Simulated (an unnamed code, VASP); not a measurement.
# One calculation of BaZrO3, two programs

```
Ba Zr O
1.0
     4.20534    0.00000    0.00000
     0.00000    4.20534    0.00000
     0.00000    0.00000    4.20534
Ba Zr O
1 1 3
Cartesian
  0.0000 0.0000 0.0000
  2.1027 2.1027 2.1027
  2.1027 0.0000 2.1027
  2.1027 2.1027 0.0000
  0.0000 2.1027 2.1027
```

Alike in both runs: task single point; functional PBE; k mesh 6 × 6 × 6; occupations fermi-dirac, width 0.02 eV; no spin polarisation.

```csv
,VASP,unnamed code
version,VASP 6.6.1,unnamed code
potentials or method,"VASP PAW PBE potentials, release 64 (Ba_sv, Zr_sv, O_h)","plane waves, PAW"
plane-wave cutoff (eV),1340,420
valence electrons in the cell,40,40
```

|  | VASP | unnamed code | unnamed code less VASP |
| --- | --- | --- | --- |
| gap on the k mesh at the Fermi level (eV) | 3.17 | 3.22 | +0.044 |
| pressure (GPa) | 3.3 | 2.4 | -0.87 |

The functional is the same, so the differences come from potentials, cutoffs and numerics.

Neither program's run includes spin-orbit coupling.

Run times:

- unnamed code: 1.3 s of wall time on 4 threads of an Arm Neoverse V2, started by `dft run input.yaml --threads 4 --pin off --max-ram 6451MiB --backend cpu --events-out ev --progress --plain --runs-dir out`.

Each time is that of a single run on a host shared with other jobs, which can slow it. A time includes anything else that the run computed. The unnamed code was a development build. These times show the scale of the cost.
